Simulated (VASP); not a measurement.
# GdN (I4mm) in VASP: a series of runs

GdN is run at these levels: PBE; tasks: single point.

Program: VASP 6.6.1. These are calculated values, not measurements. Logs are shortened: lines on timing, memory, paths and dates and some standing lists are left out, and cuts for length are marked.

## Step 1: The cell of the first run

The structure is tetragonal, space group I4mm (No. 107). The conventional cell has a = 3.442 Å, b = 3.442 Å, c = 4.867 Å, α = 90.00°, β = 90.00°, γ = 90.00°. Gd (site symmetry 4mm) has 5 N at 2.04 to 2.47 Å within 2.7 Å. N (site symmetry 4mm) has 5 Gd at 2.04 to 2.47 Å within 2.7 Å.

## Step 2: Single point, PBE, collinear spin, ferromagnetic start

INCAR reads:

```
SYSTEM = GdN
PREC = Accurate
ENCUT = 600
EDIFF = 1E-6
ISMEAR = -1
SIGMA = 0.15
LREAL = .False.
LASPH = .True.
NELM = 200
ALGO = Normal
ISIF = 2
LWAVE = .False.
LCHARG = .False.
ISPIN = 2
MAGMOM = 7 0
LORBIT = 11
LMAXMIX = 6
GGA = PE
NBANDS = 22
GGA_COMPAT = .False.
```

KPOINTS reads:

```
regular mesh
0
Gamma
  3 3 3
  0 0 0
```

POSCAR reads:

```
GdN
1.0
    0.0000000000      2.4335565515      2.4335565515
    2.4335565515      0.0000000000      2.4335565515
    2.4335565515      2.4335565515      0.0000000000
Gd N
1 1
Direct
    0.0000000000      0.0000000000      0.0000000000
    0.4183673469      0.4183673469     -0.4183673469
```

Potentials or basis: VASP PAW PBE potentials, release 64 (Gd, N).

Launch:

```sh
> cat potpaw_PBE.64/Gd/POTCAR potpaw_PBE.64/N/POTCAR > POTCAR
> mpirun -np 1 vasp_std > vasp.out
```

OUTCAR:

```text
SYSTEM = GdN
   PREC = Accurate
   ENCUT = 600
   EDIFF = 1E-6
   ISMEAR = -1
   LREAL = .False.
   LASPH = .True.
   NELM = 200
   ISIF = 2
   ISPIN = 2
   LORBIT = 11
   GGA = PE

 ion  position               nearest neighbor table
   1  0.000  0.000  0.000-   2 2.04   2 2.47   2 2.47   2 2.47   2 2.47
   2  0.418  0.418  0.582-   1 2.04   1 2.47   1 2.47   1 2.47   1 2.47

  LATTYP: Found a face centered cubic cell.
 ALAT       =     4.8671131030

  Lattice vectors:

 A1 = (   0.0000000000,   2.4335565515,   2.4335565515)
 A2 = (   2.4335565515,   0.0000000000,   2.4335565515)
 A3 = (   2.4335565515,   2.4335565515,   0.0000000000)

Analysis of symmetry for initial positions (statically):
=====================================================================
 Subroutine PRICEL returns:
 Original cell was already a primitive cell.

 Routine SETGRP: Setting up the symmetry group for a
 face centered cubic supercell.

 Subroutine GETGRP returns: Found  8 space group operations
 (whereof  8 operations were pure point group operations)
 out of a pool of 48 trial point group operations.

The static configuration has the point symmetry C_4v.

Analysis of symmetry for dynamics (positions and initial velocities):
=====================================================================
 Subroutine PRICEL returns:
 Original cell was already a primitive cell.

 Routine SETGRP: Setting up the symmetry group for a
 face centered cubic supercell.

 Subroutine GETGRP returns: Found  8 space group operations
 (whereof  8 operations were pure point group operations)
 out of a pool of 48 trial point group operations.

The dynamic configuration has the point symmetry C_4v.

Analysis of structural, dynamic, and magnetic symmetry:
=====================================================================
 Subroutine PRICEL returns:
 Original cell was already a primitive cell.

 Routine SETGRP: Setting up the symmetry group for a
 face centered cubic supercell.

 Subroutine GETGRP returns: Found  8 space group operations
 (whereof  8 operations were pure point group operations)
 out of a pool of 48 trial point group operations.

The overall configuration has the point symmetry C_4v.

 Subroutine INISYM returns: Found  8 space group operations
 (whereof  8 operations are pure point group operations),
 and found     1 'primitive' translations

----------------------------------------------------------------------------------------

                                     Primitive cell

  volume of cell :      28.8240

  direct lattice vectors                    reciprocal lattice vectors
     0.000000000  2.433556552  2.433556552    -0.205460604  0.205460604  0.205460604
     2.433556552  0.000000000  2.433556552     0.205460604 -0.205460604  0.205460604
     2.433556552  2.433556552  0.000000000     0.205460604  0.205460604 -0.205460604

  length of vectors
     3.441568680  3.441568680  3.441568680     0.355868206  0.355868206  0.355868206

  position of ions in fractional coordinates (direct lattice)
     0.000000000  0.000000000  0.000000000
     0.418367347  0.418367347  0.581632653

  ion indices of the primitive-cell ions
   primitive index   ion index
                 1           1
                 2           2

----------------------------------------------------------------------------------------

 KPOINTS: regular mesh

Automatic generation of k-mesh.
 Grid dimensions read from file:
 generate k-points for:    3    3    3

 Generating k-lattice:

  Cartesian coordinates                     Fractional coordinates (reciprocal lattice)
    -0.068486868  0.068486868  0.068486868     0.333333333  0.000000000  0.000000000
     0.068486868 -0.068486868  0.068486868     0.000000000  0.333333333  0.000000000
     0.068486868  0.068486868 -0.068486868     0.000000000  0.000000000  0.333333333

  Length of vectors
     0.118622735  0.118622735  0.118622735

  Shift w.r.t. Gamma in fractional coordinates (k-lattice)
     0.000000000  0.000000000  0.000000000

 Subroutine IBZKPT returns following result:
 ===========================================

 Found      6 irreducible k-points:

 Following reciprocal coordinates:
            Coordinates               Weight
  0.000000  0.000000  0.000000      1.000000
  0.333333  0.000000  0.000000      8.000000
  0.333333  0.333333  0.000000      2.000000
  0.000000  0.333333  0.333333      4.000000
 -0.333333  0.333333  0.000000      4.000000
  0.000000 -0.333333  0.333333      8.000000
   k-points           NKPTS =      6   k-points in BZ     NKDIM =      6   number of bands    NBANDS=     22
   number of dos      NEDOS =    301   number of ions     NIONS =      2
   total plane-waves  NPLWV =  21952
   dimension x,y,z NGX =    28 NGY =   28 NGZ =   28
   dimension x,y,z NGXF=    56 NGYF=   56 NGZF=   56
   ions per type =               1   1
   NGX,Y,Z   is equivalent  to a cutoff of  13.53, 13.53, 13.53 a.u.
   NGXF,Y,Z  is equivalent  to a cutoff of  27.05, 27.05, 27.05 a.u.
 SYSTEM =  GdN
   PREC   = accura    normal or accurate (medium, high low for compatibility)
   ISTART =      0    job   : 0-new  1-cont  2-samecut
   ICHARG =      2    charge: 1-file 2-atom 10-const
   ISPIN  =      2    spin polarized calculation?
   LNONCOLLINEAR =      F non collinear calculations
   LSORBIT =      F    spin-orbit coupling
   LASPH  =      T    aspherical Exc in radial PAW
   ENCUT  =  600.0 eV  44.10 Ry    6.64 a.u.   6.87  6.87  6.87*2*pi/ulx,y,z
   NELM   =    200;   NELMIN=  2; NELMDL= -5     # of ELM steps
   EDIFF  = 0.1E-05   stopping-criterion for ELM
   LREAL  =      F    real-space projection
   EDIFFG = 0.1E-04   stopping-criterion for IOM
   NSW    =      0    number of steps for IOM
   IBRION =     -1    ionic relax: 0-MD 1-quasi-New 2-CG
   NFREE  =      0    steps in history (QN), initial steepest desc. (CG)
   ISIF   =      2    stress and relaxation
   ISYM   =      2    0-nonsym 1-usesym 2-fastsym
   POTIM  = 0.5000    time-step for ionic-motion
   TEBEG  =    0.0;   TEEND  =   0.0 temperature during run
   PSTRESS=    0.0 pullay stress
   NELECT =      23.0000    total number of electrons
   NUPDOWN=      -1.0000    fix difference up-down
   EMIN   =  10.00;   EMAX   =-10.00  energy-range for DOS
   EFERMI =   0.00;   METHOD = LEGACY
   ISMEAR =    -1;   SIGMA  =   0.15  broadening in eV -4-tet -1-fermi 0-gaus
   EFERMI_NEDOS =   21; number of points for ismear=-14 and -15
   IALGO  =     38    algorithm
   IMIX   =      4    mixing-type and parameters
     AMIX     =   0.40;   BMIX     =  1.00
     AMIX_MAG =   1.60;   BMIX_MAG =  1.00
  volume/ion in A,a.u.               =      14.41        97.26
  Fermi-wavevector in a.u.,A,eV,Ry     =   1.518446  2.869447 31.370655  2.305678
  Thomas-Fermi vector in A             =   2.627566
   LORBIT       =     11    0 simple, 1 ext, 2 COOP (PROOUT), +10 PAW based schemes
   GGA     = PE    functional components
   LHFCALC =     F    Hartree Fock is set to
   AEXX    =    0.0000 exact exchange contribution
   IVDW    =     0    specifies the selected vdW correction
   LEPSILON=     F    determine dielectric tensor
   LRPA    =     F    only Hartree local field effects (RPA)
 spin polarized calculation
  energy-cutoff  :      600.00
  volume of cell :       28.82
 maximum number of plane-waves:       962
   NGX = 13   NGY = 13   NGZ = 13

 number of electron      22.9999994 magnetization       7.0014194

 Free energy of the ion-electron system (eV)
  ---------------------------------------------------
  ext. energy  EPLUGINS =         0.00000000
  ---------------------------------------------------
  free energy    TOTEN  =       -22.68756470 eV

  energy without entropy =      -22.66051183  energy(sigma->0) =      -22.67403826

 E-fermi :   4.3270     XC(G=0): -11.9051

 val. band max:        4.0949061998   @ k =   0.0000   0.3333   0.3333
 cond. band min:       4.3284266442   @ k =   0.3333   0.3333   0.0000
 fundamental gap:      0.2335204444
 Fermi energy:         4.3270189934

 spin component 1

 k-point     1 :       0.0000    0.0000    0.0000
  band No.  band energies     occupation
      1     -39.0900      1.00000
      2     -16.3037      1.00000
      3     -16.0058      1.00000
      4     -16.0058      1.00000
      5      -8.7980      1.00000
      6       0.8958      1.00000
[... 14 lines left out ...]
     21      11.2544      0.00000
     22      15.1278      0.00000

 k-point     2 :       0.3333    0.0000    0.0000
  band No.  band energies     occupation
      1     -38.9909      1.00000
      2     -17.3469      1.00000
      3     -16.2387      1.00000
      4     -16.1079      1.00000
      5      -7.3240      1.00000
      6       0.1563      1.00000
[... 14 lines left out ...]
     21      14.7302      0.00000
     22      18.7893      0.00000

 k-point     3 :       0.3333    0.3333    0.0000
  band No.  band energies     occupation
      1     -38.9563      1.00000
      2     -17.3557      1.00000
      3     -16.3585      1.00000
      4     -16.3585      1.00000
      5      -7.8959      1.00000
      6       1.1315      1.00000
[... 14 lines left out ...]
     21      14.7707      0.00000
     22      21.1583      0.00000

 k-point     4 :       0.0000    0.3333    0.3333
  band No.  band energies     occupation
      1     -38.9603      1.00000
      2     -17.0065      1.00000
      3     -16.6499      1.00000
      4     -16.3294      1.00000
      5      -8.0497      1.00000
      6       0.8609      1.00000
[... 14 lines left out ...]
     21      14.4275      0.00000
     22      19.5480      0.00000

 k-point     5 :      -0.3333    0.3333    0.0000
  band No.  band energies     occupation
      1     -38.9239      1.00000
      2     -17.3208      1.00000
      3     -16.8860      1.00000
      4     -16.2870      1.00000
      5      -7.5386      1.00000
      6       0.7443      1.00000
[... 14 lines left out ...]
     21      16.4341      0.00000
     22      18.0734      0.00000

 k-point     6 :       0.0000   -0.3333    0.3333
  band No.  band energies     occupation
      1     -38.9258      1.00000
      2     -17.2458      1.00000
      3     -16.8411      1.00000
      4     -16.3653      1.00000
      5      -7.5370      1.00000
      6       0.6648      1.00000
[... 14 lines left out ...]
     21      16.0770      0.00000
     22      18.0747      0.00000
 Fermi energy:         4.3270189934

 spin component 2

 k-point     1 :       0.0000    0.0000    0.0000
  band No.  band energies     occupation
      1     -36.0227      1.00000
      2     -14.1635      1.00000
      3     -13.7712      1.00000
      4     -13.7712      1.00000
      5      -8.6531      1.00000
      6       2.6934      0.99998
[... 14 lines left out ...]
     21      12.2768      0.00000
     22      16.1734      0.00000

 k-point     2 :       0.3333    0.0000    0.0000
  band No.  band energies     occupation
      1     -35.8955      1.00000
      2     -15.5358      1.00000
      3     -14.0409      1.00000
      4     -13.8893      1.00000
      5      -6.9827      1.00000
      6       0.6470      1.00000
[... 14 lines left out ...]
     21      15.7725      0.00000
     22      19.9752      0.00000

 k-point     3 :       0.3333    0.3333    0.0000
  band No.  band energies     occupation
      1     -35.8507      1.00000
      2     -15.5085      1.00000
      3     -14.2065      1.00000
      4     -14.2065      1.00000
      5      -7.6801      1.00000
      6       2.1067      1.00000
[... 14 lines left out ...]
     21      15.6584      0.00000
     22      21.9561      0.00000

 k-point     4 :       0.0000    0.3333    0.3333
  band No.  band energies     occupation
      1     -35.8568      1.00000
      2     -15.0661      1.00000
      3     -14.5663      1.00000
      4     -14.1626      1.00000
      5      -7.8733      1.00000
      6       1.9095      1.00000
[... 14 lines left out ...]
     21      15.2671      0.00000
     22      20.8147      0.00000

 k-point     5 :      -0.3333    0.3333    0.0000
  band No.  band energies     occupation
      1     -35.8090      1.00000
      2     -15.4920      1.00000
      3     -14.8494      1.00000
      4     -14.1117      1.00000
      5      -7.2753      1.00000
      6       1.4961      1.00000
[... 14 lines left out ...]
     21      17.3547      0.00000
     22      19.2633      0.00000

 k-point     6 :       0.0000   -0.3333    0.3333
  band No.  band energies     occupation
      1     -35.8121      1.00000
      2     -15.3986      1.00000
      3     -14.7935      1.00000
      4     -14.1990      1.00000
      5      -7.2913      1.00000
      6       1.1970      1.00000
[... 14 lines left out ...]
     21      17.0709      0.00000
     22      19.2796      0.00000

------------------------ aborting loop because EDIFF is reached ----------------------------------------

  FORCE on cell =-STRESS in cart. coord.  units (eV):
  Direction    XX          YY          ZZ          XY          YZ          ZX
  --------------------------------------------------------------------------------------
  -------------------------------------------------------------------------------------
  Total        1.8275635      1.8275635      7.6754930      0.0000000      0.0000000      0.0000000
  in kB      101.5847990    101.5847990    426.6409519      0.0000000      0.0000000      0.0000000
  external PRESSURE =     209.9368500 kB  Pullay stress =       0.0000000 kB

 VOLUME and BASIS-vectors are now :
 -----------------------------------------------------------------------------
  energy-cutoff  :      600.00
  volume of cell :       28.82
      direct lattice vectors                 reciprocal lattice vectors
     0.000000000  2.433556552  2.433556552    -0.205460604  0.205460604  0.205460604
     2.433556552  0.000000000  2.433556552     0.205460604 -0.205460604  0.205460604
     2.433556552  2.433556552  0.000000000     0.205460604  0.205460604 -0.205460604

 POSITION                                       TOTAL-FORCE (eV/Angst)
 -----------------------------------------------------------------------------------
      0.00000      0.00000      0.00000         0.000000      0.000000     -3.071054
      2.43356      2.43356      2.03624         0.000000      0.000000      3.071054
 -----------------------------------------------------------------------------------
    total drift:                                0.000000      0.000000     -0.000175

  FREE ENERGIE OF THE ION-ELECTRON SYSTEM (eV)
  ---------------------------------------------------
  free  energy   TOTEN  =       -22.6875646955 eV

  energy  without entropy=      -22.6605118339  energy(sigma->0) =      -22.67403826

 total charge

# of ion       s       p       d       f       tot
--------------------------------------------------
    1        2.045   5.669   0.670   7.016  15.400
    2        1.261   2.446   0.000   0.000   3.707
--------------------------------------------------
tot          3.306   8.116   0.670   7.016  19.108

 magnetization (x)

# of ion       s       p       d       f       tot
--------------------------------------------------
    1       -0.003  -0.076   0.097   6.768   6.786
    2       -0.009  -0.075   0.000   0.000  -0.084
--------------------------------------------------
tot         -0.012  -0.152   0.097   6.768   6.702
```

It took 57 s on 1 thread of Intel Xeon (Emerald Rapids), shared host; peak memory 0.18 GiB.

Results:

```yaml
Free_energy: -22.6876 eV
Pressure: 21.0 GPa
Largest_force: 3.071 eV/Å
Band_gap_on_the_k_mesh: 0.23 eV (least direct gap 0.43 eV)
Net_moment: 7.00 μB per cell
Site_moments: Gd +6.79; N -0.08 μB
Valence_electrons_inside_the_program's_atomic_spheres: Gd 15.40; N 3.71
```

Forces on the atoms (eV/Å):
```
Gd   0.000  0.000 -3.071
N    0.000  0.000  3.071
```

Levels at points of the mesh, in eV from the valence-band top:
Spin up:
```tsv
k point	band 12	band 13	band 14	band 15	band 16	band 17	band 18	band 19
(0.00, 0.00, 0.00)	-2.54	-0.54	-0.54	-0.23	2.87	3.87	4.39	4.39
```
Spin down:
```csv
k point,band 6,band 7,band 8,band 9,band 10,band 11
"(0.00, 0.00, 0.00)",-1.40,-1.40,-1.19,2.24,2.82,2.82
```

Caveat: the k points lie up to 0.75 Å⁻¹ apart; spin-orbit coupling is left out, which moves the levels of the heavy elements; a cell with one magnetic atom can't hold antiferromagnetic order, which such compounds often take; semilocal functionals describe open f shells poorly, which spoils levels, moments and volumes; forces of over 1 eV/Å act on the atoms, so gaps and moduli don't describe the material at rest. A k mesh can miss the band edges.

## Step 3: Single point, PBE, collinear spin, ferromagnetic start

INCAR reads:

```
  PREC = Accurate
  ENCUT = 600
  EDIFF = 1E-6
  ISMEAR = -1
  SIGMA = 0.15
  LREAL = F
  LASPH = T
  NELM = 200
  ALGO = Normal
  ISIF = 2
  LWAVE = F
  LCHARG = F
  ISPIN = 2
  MAGMOM = 7 0
  LORBIT = 11
  LMAXMIX = 6
  GGA = PE
  NBANDS = 22
  GGA_COMPAT = F
```

KPOINTS reads:

```
Automatic mesh
0
Gamma
  3 3 3
```

POSCAR is that of step 2.

Potentials or basis: VASP PAW PBE potentials, release 64 (Gd, N).

Launch:

```sh
> cat potpaw_PBE.64/Gd/POTCAR potpaw_PBE.64/N/POTCAR > POTCAR
> mpirun -np 1 vasp_std > vasp.out
```

It took 57 s on 1 thread of Intel Xeon 8481C, shared host; peak memory 0.18 GiB.

It converged, with:

```
Free energy                                           : -22.6876 eV
Pressure                                              : 21.0 GPa
Largest force                                         : 3.071 eV/Å
Band gap on the k mesh                                : 0.23 eV (least direct gap 0.43 eV)
Net moment                                            : 7.00 μB per cell
Site moments                                          : Gd +6.79; N -0.08 μB
Valence electrons inside the program's atomic spheres : Gd 15.40; N 3.71
```

Forces on the atoms (eV/Å):
```
Gd   0.000  0.000 -3.071
N    0.000  0.000  3.071
```

Stress tensor (GPa, compression positive):
```
10.16  0.00  0.00
 0.00 10.16  0.00
 0.00  0.00 42.66
```

Levels at points of the mesh, in eV from the valence-band top:
Spin up:
| k point | band 11 | band 12 | band 13 | band 14 | band 15 | band 16 | band 17 | band 18 | band 19 | band 20 |
| --- | --- | --- | --- | --- | --- | --- | --- | --- | --- | --- |
| (0.00, 0.00, 0.00) | -2.55 | -2.54 | -0.54 | -0.54 | -0.23 | 2.87 | 3.87 | 4.39 | 4.39 | 5.21 |
Spin down:
```
           k point  band 4  band 5  band 6  band 7  band 8  band 9  band 10  band 11  band 12  band 13
(0.00, 0.00, 0.00)  -17.87  -12.75   -1.40   -1.40   -1.19    2.24     2.82     2.82     2.89     2.95
```

Caveat: the k points lie up to 0.75 Å⁻¹ apart; spin-orbit coupling is left out, which moves the levels of the heavy elements; a cell with one magnetic atom can't hold antiferromagnetic order, which such compounds often take; semilocal functionals describe open f shells poorly, which spoils levels, moments and volumes; forces of over 1 eV/Å act on the atoms, so gaps and moduli don't describe the material at rest.
